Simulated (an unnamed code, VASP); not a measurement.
Two plane-wave programs on ZrS

```xyz
2
Lattice="0.3235 2.7548 2.7548 2.7548 0.3235 2.7548 2.7548 2.7548 0.3235" Properties=species:S:1:pos:R:3 pbc="T T T"
Zr    0.0000    0.0000    0.0000
S     2.9166    2.9166    2.9166
```

Alike in both runs: task single point; functional PBEsol; k mesh 16 × 16 × 16; occupations gaussian, width 0.15 eV; no spin polarisation.

```csv
,VASP,unnamed code
version,VASP 6.6.1,unnamed code
potentials or method,"VASP PAW PBE potentials, release 64 (Zr_sv, S)","scalar-relativistic, plane waves, PAW"
plane-wave cutoff (eV),520,420
valence electrons in the cell,18,18
```

The unnamed code gave:

| Item | Value |
| --- | --- |
| gap on the k mesh at the Fermi level (eV) | none |
| pressure (GPa) | 0.5 |
| traceless stress, the component that is largest in VASP (GPa) | -1.89 |

Q: Estimate VASP's values.

A: gap on the k mesh at the Fermi level (eV): none; pressure (GPa): 0.7; traceless stress, the component that is largest in VASP (GPa): -1.83.

VASP's potentials were made for PBE, not for PBEsol, and the unnamed code warns of the same on its side. A gap of «none» marks a metal or a gap that the smearing closes.

Time and hardware:

- unnamed code: 33 s of wall time on 1 thread of an Arm Neoverse N1, started by `dft run input.yaml --threads 1 --pin off --max-ram 2048MiB --backend cpu --events-out ev --progress --plain --runs-dir out`.

Each time is that of a single run on a host shared with other jobs, which can slow it. A run may also have computed things that aren't shown. The unnamed code was a development build.
